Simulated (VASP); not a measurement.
Wanted: the native input for a VASP 6.6.1 run.

```
Task                   : single point
Functional             : PBE
Potentials or basis    : VASP PAW PBE potentials, release 64 (Cd, O)
Cutoff                 : 600 eV
k mesh                 : 6 × 6 × 6
Occupations            : fermi-dirac, width 0.04 eV
Spin                   : no spin polarisation
Dipole correction      : no
Further INCAR settings : ALGO = Normal; EDIFF = 1e-06; NBANDS = 16
```

The structure of CdO lies in POSCAR:

```
CdO
1.0
    0.0000000000      2.3495000000      2.3495000000
    2.3495000000      0.0000000000      2.3495000000
    2.3495000000      2.3495000000      0.0000000000
Cd O
1 1
Direct
    0.0000000000      0.0000000000      0.0000000000
    0.5000000000      0.5000000000      0.5000000000
```

One way to write it, as run:

INCAR

```
ALGO     = Normal         # electronic algorithm
EDIFF    = 1E-6           # SCF threshold, eV
ENCUT    = 600            # plane-wave cutoff, eV
GGA      = PE             # functional
GGA_COMPAT= F            
ISIF     = 2              # what is computed and relaxed
ISMEAR   = -1             # smearing method
LASPH    = T              # aspherical terms in the spheres
LCHARG   = T              # write CHGCAR
LELF     = T              # ELF
LREAL    = F              # projectors in reciprocal space
LVHAR    = T            
LWAVE    = F              # write WAVECAR
NBANDS   = 16             # bands
NELM     = 120            # most SCF steps
PREC     = Accurate       # precision mode
SIGMA    = 0.04           # smearing width, eV
```

KPOINTS

```
k-points
0
Gamma
  6 6 6
```

Potentials or basis: VASP PAW PBE potentials, release 64 (Cd, O).

Command:

```bash
$ cat potpaw_PBE.64/Cd/POTCAR potpaw_PBE.64/O/POTCAR > POTCAR
$ mpirun -np 1 vasp_std > vasp.out
```

It gave:

```json
{
 "Pressure": "7.4 GPa",
 "Band gap on the k mesh": "zero (bands 9 and 10 overlap by 0.42 eV)"
}
```

Caveat: the k points lie up to 0.39 Å⁻¹ apart; semilocal functionals underestimate gaps, so a narrow gap can read as zero.

It took 12 s on 1 thread of AMD EPYC 7R43 64-Core Processor (Zen 3), with other jobs on the host, peak memory 0.12 GiB.
